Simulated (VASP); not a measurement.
# Cr (Im-3m) in VASP: notebook, part 2 of 2

VASP 6.6.1. Earlier steps stand in the parts before.

## (3) Single point, r2SCAN, collinear spin, antiferromagnetic start

POSCAR reads:

```
Cr
1.0
    0.0000000000      2.8839000000      2.8839000000
    2.8839000000      0.0000000000      2.8839000000
    2.8839000000      2.8839000000      0.0000000000
Cr
4
Direct
    0.0000000000      0.0000000000      0.0000000000
    0.2500000000      0.2500000000      0.2500000000
    0.5000000000      0.5000000000      0.5000000000
    0.7500000000      0.7500000000      0.7500000000
```

INCAR.step1 reads:

```
SYSTEM = Cr
  PREC = Accurate
  ENCUT = 520
  ISMEAR = -1
  SIGMA = 0.08
  LREAL = .False.
  LASPH = .True.
  NELM = 150
  ISPIN = 2
  MAGMOM = 3 3 -3 -3
  LMAXMIX = 4
  NBANDS = 36
  GGA = PE
  ALGO = Normal
  EDIFF = 1E-4
  LWAVE = .True.
  LCHARG = .False.
```

INCAR.step2 reads:

```
SYSTEM = Cr
  PREC = Accurate
  ENCUT = 520
  EDIFF = 1E-6
  ISMEAR = -1
  SIGMA = 0.08
  LREAL = .False.
  LASPH = .True.
  NELM = 150
  ALGO = Normal
  ISIF = 2
  LWAVE = .False.
  LCHARG = .False.
  ISPIN = 2
  MAGMOM = 3 3 -3 -3
  LORBIT = 11
  LMAXMIX = 4
  METAGGA = R2SCAN
  LMIXTAU = .True.
  NBANDS = 36
  ISTART = 1
```

KPOINTS reads:

```
regular mesh
0
Gamma
  9 9 9
  0 0 0
```

Potentials or basis: VASP PAW PBE potentials, release 64 (Cr_pv).

Run with:

```console
$ cat potpaw_PBE.64/Cr_pv/POTCAR > POTCAR
$ cp INCAR.step1 INCAR
$ mpirun -np 1 vasp_std > vasp.out
$ cp INCAR.step2 INCAR
$ mpirun -np 1 vasp_std > vasp.out
```

OUTCAR:

```text
SYSTEM = Cr
   PREC = Accurate
   ENCUT = 520
   EDIFF = 1E-6
   ISMEAR = -1
   LREAL = .False.
   LASPH = .True.
   NELM = 150
   ISIF = 2
   ISPIN = 2
   LORBIT = 11
   METAGGA = R2SCAN
   ISTART = 1

 ion  position               nearest neighbor table
   1  0.000  0.000  0.000-   4 2.50   4 2.50   4 2.50   2 2.50   4 2.50   2 2.50   2 2.50   2 2.50
                             3 2.88   3 2.88   3 2.88   3 2.88   3 2.88   3 2.88
   2  0.250  0.250  0.250-   1 2.50   1 2.50   1 2.50   1 2.50   3 2.50   3 2.50   3 2.50   3 2.50
                             4 2.88   4 2.88   4 2.88   4 2.88   4 2.88   4 2.88
   3  0.500  0.500  0.500-   2 2.50   2 2.50   2 2.50   2 2.50   4 2.50   4 2.50   4 2.50   4 2.50
                             1 2.88   1 2.88   1 2.88   1 2.88   1 2.88   1 2.88
   4  0.750  0.750  0.750-   3 2.50   3 2.50   3 2.50   1 2.50   3 2.50   1 2.50   1 2.50   1 2.50
                             2 2.88   2 2.88   2 2.88   2 2.88   2 2.88   2 2.88

  LATTYP: Found a face centered cubic cell.
 ALAT       =     5.7678000000

  Lattice vectors:

 A1 = (   0.0000000000,   2.8839000000,   2.8839000000)
 A2 = (   2.8839000000,   0.0000000000,   2.8839000000)
[... 2113 lines left out ...]
  --------------------------------------------------------------------------------------
  -------------------------------------------------------------------------------------
  Total       -4.0436806     -4.0436806     -4.0436806      0.0000000      0.0000000     -0.0000000
  in kB     -135.0569212   -135.0569212   -135.0569212      0.0000000      0.0000000     -0.0000000
  external PRESSURE =    -135.0569212 kB  Pullay stress =       0.0000000 kB

 VOLUME and BASIS-vectors are now :
 -----------------------------------------------------------------------------
  energy-cutoff  :      520.00
  volume of cell :       47.97
      direct lattice vectors                 reciprocal lattice vectors
     0.000000000  2.883900000  2.883900000    -0.173376331  0.173376331  0.173376331
     2.883900000  0.000000000  2.883900000     0.173376331 -0.173376331  0.173376331
     2.883900000  2.883900000  0.000000000     0.173376331  0.173376331 -0.173376331

 POSITION                                       TOTAL-FORCE (eV/Angst)
 -----------------------------------------------------------------------------------
      0.00000      0.00000      0.00000        -0.000000     -0.000000     -0.000000
      1.44195      1.44195      1.44195         0.000000      0.000000      0.000000
      2.88390      2.88390      2.88390        -0.000000     -0.000000     -0.000000
      4.32585      4.32585      4.32585         0.000000      0.000000      0.000000
 -----------------------------------------------------------------------------------
    total drift:                                0.000000     -0.000000     -0.000000

  FREE ENERGIE OF THE ION-ELECTRON SYSTEM (eV)
  ---------------------------------------------------
  free  energy   TOTEN  =       -59.1363749309 eV

  energy  without entropy=      -59.0825108442  energy(sigma->0) =      -59.10944289

 total charge

# of ion       s       p       d       tot
------------------------------------------
    1        0.687   6.402   4.120  11.209
    2        0.687   6.402   4.120  11.209
    3        0.687   6.402   4.120  11.209
    4        0.687   6.402   4.120  11.209
--------------------------------------------------
tot          2.748  25.610  16.480  44.837

 magnetization (x)

# of ion       s       p       d       tot
------------------------------------------
    1        0.000  -0.000  -0.000  -0.000
    2        0.000  -0.000  -0.000  -0.000
    3       -0.000   0.000   0.000   0.000
    4       -0.000   0.000   0.000   0.000
--------------------------------------------------
tot          0.000   0.000   0.000   0.000
```

OUTCAR.step1:

```text
SYSTEM = Cr
   PREC = Accurate
   ENCUT = 520
   ISMEAR = -1
   LREAL = .False.
   LASPH = .True.
   NELM = 150
[... 2152 lines left out ...]
      1.44195      1.44195      1.44195         0.000000      0.000000      0.000000
      2.88390      2.88390      2.88390        -0.000000      0.000000     -0.000000
      4.32585      4.32585      4.32585         0.000000      0.000000      0.000000
 -----------------------------------------------------------------------------------
    total drift:                                0.000000     -0.000000     -0.000000

  FREE ENERGIE OF THE ION-ELECTRON SYSTEM (eV)
  ---------------------------------------------------
  free  energy   TOTEN  =       -38.0328533063 eV

  energy  without entropy=      -37.9654686479  energy(sigma->0) =      -37.99916098
```

OSZICAR.step1:

```text
N       E                     dE             d eps       ncg     rms          rms(c)
DAV:   1     0.605586184545E+03    0.60559E+03   -0.25995E+04  5048   0.166E+03
DAV:   2    -0.101469572892E+02   -0.61573E+03   -0.58999E+03  5068   0.509E+02
DAV:   3    -0.405242582461E+02   -0.30377E+02   -0.28788E+02  5292   0.134E+02
DAV:   4    -0.411365134174E+02   -0.61226E+00   -0.60956E+00  5588   0.181E+01
DAV:   5    -0.411580581954E+02   -0.21545E-01   -0.21537E-01  6964   0.302E+00    0.321E+01
DAV:   6    -0.372829587606E+02    0.38751E+01   -0.29380E+01  5192   0.464E+01    0.106E+01
DAV:   7    -0.379374037698E+02   -0.65445E+00   -0.16962E+00  5180   0.836E+00    0.688E+00
DAV:   8    -0.380028937215E+02   -0.65490E-01   -0.65720E-02  6232   0.306E+00    0.241E+00
DAV:   9    -0.380285447171E+02   -0.25651E-01   -0.78072E-02  6176   0.504E+00    0.546E-01
DAV:  10    -0.380326249984E+02   -0.40803E-02   -0.25407E-02  5284   0.112E+00    0.205E-01
DAV:  11    -0.380328073533E+02   -0.18235E-03   -0.11291E-03  7348   0.224E-01    0.147E-01
DAV:  12    -0.380328533063E+02   -0.45953E-04   -0.47083E-05  2944   0.127E-01
   1 F= -.38032853E+02 E0= -.37999161E+02  d E =-.673847E-01  mag=    -0.0000
```

Wall time 7 min (1 thread of Intel Xeon 8481C, shared host); peak memory 0.24 GiB.

What came out:

| Property | Result |
| --- | --- |
| Free energy | -59.1364 eV |
| Pressure | -13.5 GPa |
| Band gap on the k mesh | zero (filled and empty bands overlap) |
| Net moment | 0.00 μB per cell |
| Valence electrons inside the program's atomic spheres | Cr 11.21 |

Levels at points of the mesh, in eV from the Fermi level:
Spin up:
```csv
k point,band 21,band 22,band 23,band 24,band 25,band 26,band 27,band 28
"(0.00, 0.00, 0.00)",-2.38,-0.89,-0.89,-0.89,1.39,1.39,1.78,1.78
```
Spin down:
```tsv
k point	band 22	band 23	band 24	band 25	band 26	band 27
(0.00, 0.00, 0.00)	-0.89	-0.89	-0.89	1.39	1.39	1.78
```

Caveat: the cell stands under tension; the moments typed at the start vanished in this run; the PAW data sets were made with another functional, which shifts forces and pressure a little.

## (4) Single point, r2SCAN, collinear spin, ferrimagnetic start

POSCAR is that of step 3.

INCAR.step1 reads:

```
SYSTEM = Cr
PREC = Accurate ; ENCUT = 520
ISMEAR = -1 ; SIGMA = 0.08
LREAL = .False. ; LASPH = .True.
NELM = 150 ; ISPIN = 2
MAGMOM = 3 3 3 -3 ; LMAXMIX = 4
NBANDS = 36 ; GGA = PE
ALGO = Normal ; EDIFF = 1E-4
LWAVE = .True. ; LCHARG = .False.
```

INCAR.step2 reads:

```
SYSTEM = Cr
PREC = Accurate ; ENCUT = 520
EDIFF = 1E-6 ; ISMEAR = -1
SIGMA = 0.08 ; LREAL = .False.
LASPH = .True. ; NELM = 150
ALGO = Normal ; ISIF = 2
LWAVE = .False. ; LCHARG = .False.
ISPIN = 2 ; MAGMOM = 3 3 3 -3
LORBIT = 11 ; LMAXMIX = 4
METAGGA = R2SCAN ; LMIXTAU = .True.
NBANDS = 36 ; ISTART = 1
```

KPOINTS reads:

```
Automatic mesh
0
Gamma
  9 9 9
  0 0 0
```

Run with:

```console
$ cat potpaw_PBE.64/Cr_pv/POTCAR > POTCAR
$ cp INCAR.step1 INCAR
$ mpirun -np 1 vasp_std > vasp.out
$ cp INCAR.step2 INCAR
$ mpirun -np 1 vasp_std > vasp.out
```

Run time: 9.3 min. Hardware: 1 thread of Intel Xeon 8481C, shared host; peak memory 0.24 GiB.

Results (log left out):

```yaml
Free_energy: -60.1652 eV
Pressure: 10.9 GPa
Band_gap_on_the_k_mesh: zero (filled and empty bands overlap)
Net_moment: 0.00 μB per cell
Site_moments: Cr +2.33, -2.33 (each value once) μB
Valence_electrons_inside_the_program's_atomic_spheres: Cr 11.22
```

Levels at points of the mesh, in eV from the Fermi level:
Spin up:
```
           k point  band 22  band 23  band 24  band 25  band 26  band 27
(0.00, 0.00, 0.00)    -1.35    -1.35    -1.35     0.72     0.72     1.26
```
Spin down:
| k point | band 20 | band 21 | band 22 | band 23 | band 24 | band 25 | band 26 | band 27 | band 28 | band 29 |
| --- | --- | --- | --- | --- | --- | --- | --- | --- | --- | --- |
| (0.00, 0.00, 0.00) | -1.54 | -1.54 | -1.35 | -1.35 | -1.35 | 0.72 | 0.72 | 1.26 | 1.30 | 1.70 |

Caveat: the cell stands under pressure; the PAW data sets were made with another functional, which shifts forces and pressure a little.
